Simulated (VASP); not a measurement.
# InSb (F-43m) in VASP: notebook

The runs below take InSb through electric field gradients, with r2SCAN, PBEsol.

Everything below comes from runs of VASP 6.6.1. Logs are shortened: lines on timing, memory, paths and dates and some standing lists are left out, and cuts for length are marked.

**Experimental background.**

From “Electronic Structure and Epitaxy of CdTe Shells on InSb Nanowires”, 2021, arxiv:2111.05126, for a bulk crystal of InSb: band gap 0.24 eV.

The results are compared with them further down.

**1. The cell of the first run**

Symmetry: F-43m, No. 216, cubic system. Conventional cell: a = 6.478 Å, b = 6.478 Å, c = 6.478 Å, α = 90.00°, β = 90.00°, γ = 90.00°. Within 3.7 Å of In (site symmetry -43m) lie 4 Sb at 2.81 Å. Within 3.7 Å of Sb (site symmetry -43m) lie 4 In at 2.81 Å.

**2. Electric field gradients, r2SCAN**

The input, POSCAR:

```
InSb
1.0
    0.0000000000      6.4782000000      6.4782000000
    6.4782000000      0.0000000000      6.4782000000
    6.4782000000      6.4782000000      0.0000000000
In Sb
8 8
Direct
    0.0000000000      0.0000000000      0.0000000000
    0.0000000000      0.0000000000      0.5000000000
    0.0000000000      0.5000000000      0.0000000000
    0.0000000000      0.5000000000      0.5000000000
    0.5000000000      0.0000000000      0.0000000000
    0.5000000000      0.0000000000      0.5000000000
    0.5000000000      0.5000000000      0.0000000000
    0.5000000000      0.5000000000      0.5000000000
    0.1250000000      0.1250000000      0.1250000000
    0.1250000000      0.1250000000      0.6250000000
    0.1250000000      0.6250000000      0.1250000000
    0.1250000000      0.6250000000      0.6250000000
    0.6250000000      0.1250000000      0.1250000000
    0.6250000000      0.1250000000      0.6250000000
    0.6250000000      0.6250000000      0.1250000000
    0.6250000000      0.6250000000      0.6250000000
```

The input, INCAR.step1:

```
PREC = Accurate ; ENCUT = 440
ISMEAR = -1 ; SIGMA = 0.05
LREAL = False ; LASPH = True
NELM = 120 ; NBANDS = 86
GGA = PE ; ALGO = Normal
EDIFF = 1E-5 ; LWAVE = True
LCHARG = False ; GGA_COMPAT = False
```

The input, INCAR.step2:

```
PREC = Accurate ; ENCUT = 440
EDIFF = 1E-7 ; ISMEAR = -1
SIGMA = 0.05 ; LREAL = False
LASPH = True ; NELM = 120
ALGO = Normal ; ISIF = 2
LWAVE = False ; LCHARG = False
METAGGA = R2SCAN ; LMIXTAU = True
LEFG = True ; NBANDS = 86
ISTART = 1 ; GGA_COMPAT = False
```

The input, KPOINTS:

```
Automatic mesh
0
Gamma
  5 5 5
```

Potentials or basis: VASP PAW PBE potentials, release 64 (In_d, Sb).

On the command line:

```sh
cat potpaw_PBE.64/In_d/POTCAR potpaw_PBE.64/Sb/POTCAR > POTCAR
cp INCAR.step1 INCAR
mpirun -np 1 vasp_std > vasp.out
cp INCAR.step2 INCAR
mpirun -np 1 vasp_std > vasp.out
```

OUTCAR:

```text
PREC = Accurate
   ENCUT = 440
   EDIFF = 1E-7
   ISMEAR = -1
   LREAL = False
   LASPH = True
   NELM = 120
   ISIF = 2
   METAGGA = R2SCAN
   ISTART = 1

 ion  position               nearest neighbor table
   1  0.000  0.000  0.000-   9 2.81  10 2.81  11 2.81  13 2.81
   2  0.000  0.000  0.500-   9 2.81  10 2.81  12 2.81  14 2.81
   3  0.000  0.500  0.000-   9 2.81  11 2.81  12 2.81  15 2.81
   4  0.000  0.500  0.500-  10 2.81  11 2.81  12 2.81  16 2.81
   5  0.500  0.000  0.000-   9 2.81  13 2.81  14 2.81  15 2.81
   6  0.500  0.000  0.500-  10 2.81  13 2.81  14 2.81  16 2.81
[... 8 lines left out ...]
  15  0.625  0.625  0.125-   3 2.81   5 2.81   7 2.81   8 2.81
  16  0.625  0.625  0.625-   4 2.81   6 2.81   7 2.81   8 2.81
[... 6 lines left out ...]
 A1 = (   0.0000000000,   6.4782000000,   6.4782000000)
 A2 = (   6.4782000000,   0.0000000000,   6.4782000000)
 A3 = (   6.4782000000,   6.4782000000,   0.0000000000)

Analysis of symmetry for initial positions (statically):
=====================================================================
 Subroutine PRICEL returns following result:

  LATTYP: Found a face centered cubic cell.
 ALAT       =     6.4782000000

  Lattice vectors:

 A1 = (   0.0000000000,   3.2391000000,   3.2391000000)
 A2 = (   3.2391000000,   0.0000000000,   3.2391000000)
 A3 = (   3.2391000000,   3.2391000000,   0.0000000000)

   8 primitive cells build up your supercell.

 Routine SETGRP: Setting up the symmetry group for a
 face centered cubic supercell.

 Subroutine GETGRP returns: Found 24 space group operations
 (whereof 24 operations were pure point group operations)
 out of a pool of 48 trial point group operations.

The static configuration has the point symmetry T_d .

Analysis of symmetry for dynamics (positions and initial velocities):
=====================================================================
 Subroutine PRICEL returns following result:

  LATTYP: Found a face centered cubic cell.
 ALAT       =     6.4782000000

  Lattice vectors:

 A1 = (   0.0000000000,   3.2391000000,   3.2391000000)
 A2 = (   3.2391000000,   0.0000000000,   3.2391000000)
[... 1019 lines left out ...]
 [bands above 84 left out]

------------------------ aborting loop because EDIFF is reached ----------------------------------------

  FORCE on cell =-STRESS in cart. coord.  units (eV):
  Direction    XX          YY          ZZ          XY          YZ          ZX
  --------------------------------------------------------------------------------------
  -------------------------------------------------------------------------------------
  Total        5.8786735      5.8786735      5.8786735     -0.0000000      0.0000000      0.0000000
  in kB       17.3219537     17.3219537     17.3219537     -0.0000000      0.0000000      0.0000000
  external PRESSURE =      17.3219537 kB  Pullay stress =       0.0000000 kB

 VOLUME and BASIS-vectors are now :
 -----------------------------------------------------------------------------
  energy-cutoff  :      440.00
  volume of cell :      543.74
      direct lattice vectors                 reciprocal lattice vectors
     0.000000000  6.478200000  6.478200000    -0.077181933  0.077181933  0.077181933
     6.478200000  0.000000000  6.478200000     0.077181933 -0.077181933  0.077181933
     6.478200000  6.478200000  0.000000000     0.077181933  0.077181933 -0.077181933

 POSITION                                       TOTAL-FORCE (eV/Angst)
 -----------------------------------------------------------------------------------
      0.00000      0.00000      0.00000        -0.000000     -0.000000      0.000000
      3.23910      3.23910      0.00000        -0.000000     -0.000000     -0.000000
      3.23910      0.00000      3.23910        -0.000000     -0.000000     -0.000000
      6.47820      3.23910      3.23910        -0.000000     -0.000000      0.000000
      0.00000      3.23910      3.23910        -0.000000     -0.000000     -0.000000
      3.23910      6.47820      3.23910        -0.000000     -0.000000      0.000000
[... 8 lines left out ...]
      4.85865      4.85865      8.09775         0.000000      0.000000     -0.000000
      8.09775      8.09775      8.09775         0.000000      0.000000      0.000000
 -----------------------------------------------------------------------------------
    total drift:                               -0.000002     -0.000002     -0.000003

  FREE ENERGIE OF THE ION-ELECTRON SYSTEM (eV)
  ---------------------------------------------------
  free  energy   TOTEN  =      -390.0320815045 eV

  energy  without entropy=     -390.0310225023  energy(sigma->0) =     -390.03155200

 Electric field gradients (V/A^2)
---------------------------------------------------------------------
 ion       V_xx      V_yy      V_zz      V_xy      V_xz      V_yz
---------------------------------------------------------------------
   1      -0.000    -0.000    -0.000     0.001     0.001     0.001
   2      -0.000    -0.000    -0.000     0.001     0.001     0.001
   3      -0.000    -0.000    -0.000     0.001     0.001     0.001
   4      -0.000    -0.000    -0.000     0.001     0.001     0.001
   5      -0.000    -0.000    -0.000     0.001     0.001     0.001
   6      -0.000    -0.000    -0.000     0.001     0.001     0.001
[... 8 lines left out ...]
  15      -0.000    -0.000    -0.000    -0.000    -0.000    -0.000
  16      -0.000    -0.000    -0.000    -0.000    -0.000    -0.000
---------------------------------------------------------------------

 Electric field gradients after diagonalization (V/A^2)
 (convention: |V_zz| > |V_xx| > |V_yy|)
----------------------------------------------------------------------
 ion       V_xx      V_yy      V_zz     asymmetry (V_yy - V_xx)/ V_zz
----------------------------------------------------------------------
   1      -0.001    -0.001     0.002       0.000
   2      -0.001    -0.001     0.002       0.000
   3      -0.001    -0.001     0.002       0.000
   4      -0.001    -0.001     0.002       0.000
   5      -0.001    -0.001     0.002       0.000
   6      -0.001    -0.001     0.002       0.000
[... 8 lines left out ...]
  15       0.000     0.000    -0.000       0.000
  16       0.000     0.000    -0.000       0.000
----------------------------------------------------------------------

           NMR quadrupolar parameters

 Cq : quadrupolar parameter    Cq=e*Q*V_zz/h
 eta: asymmetry parameters     (V_yy - V_xx)/ V_zz
 Q  : nuclear electric quadrupole moment in mb (millibarn)
----------------------------------------------------------------------
 ion       Cq(MHz)       eta       Q (mb)
----------------------------------------------------------------------
   1       0.000       0.000       1.000
   2       0.000       0.000       1.000
   3       0.000       0.000       1.000
   4       0.000       0.000       1.000
   5       0.000       0.000       1.000
   6       0.000       0.000       1.000
[... 8 lines left out ...]
  15      -0.000       0.000       1.000
  16      -0.000       0.000       1.000
----------------------------------------------------------------------
```

OUTCAR.step1:

```text
PREC = Accurate
   ENCUT = 440
   ISMEAR = -1
   LREAL = False
   LASPH = True
   NELM = 120
[... 1112 lines left out ...]
      3.23910      6.47820      3.23910         0.000000      0.000000      0.000000
[... 8 lines left out ...]
      4.85865      4.85865      8.09775        -0.000000     -0.000000     -0.000000
      8.09775      8.09775      8.09775        -0.000000     -0.000000     -0.000000
 -----------------------------------------------------------------------------------
    total drift:                               -0.000000     -0.000000     -0.000001

  FREE ENERGIE OF THE ION-ELECTRON SYSTEM (eV)
  ---------------------------------------------------
  free  energy   TOTEN  =       -55.2510756735 eV

  energy  without entropy=      -55.2482186603  energy(sigma->0) =      -55.24964717
```

Wall time 37 min (1 thread of AMD EPYC 9R45 (Zen 5), shared host); peak memory 0.76 GiB.

Results:

| Quantity | Value |
| --- | --- |
| Free energy | -390.0321 eV |
| Pressure | 1.7 GPa |
| Band gap on the k mesh | 0.24 eV |
| Largest electric field gradient by atom | under 0.05 V/Å² on every atom |

Levels at points of the mesh, in eV from the valence-band top:
```
           k point  band 69  band 70  band 71  band 72  band 73  band 74  band 75  band 76
(0.00, 0.00, 0.00)    -1.05     0.00     0.00     0.00     0.24     0.84     0.84     0.84
```

Caveat: semilocal functionals underestimate gaps, and a narrow one can read as zero; the PAW data sets were made with another functional, which shifts forces and pressure a little; spin-orbit coupling is left out, which moves the levels of the heavy elements.

(Part 1 of 2 ends here.)
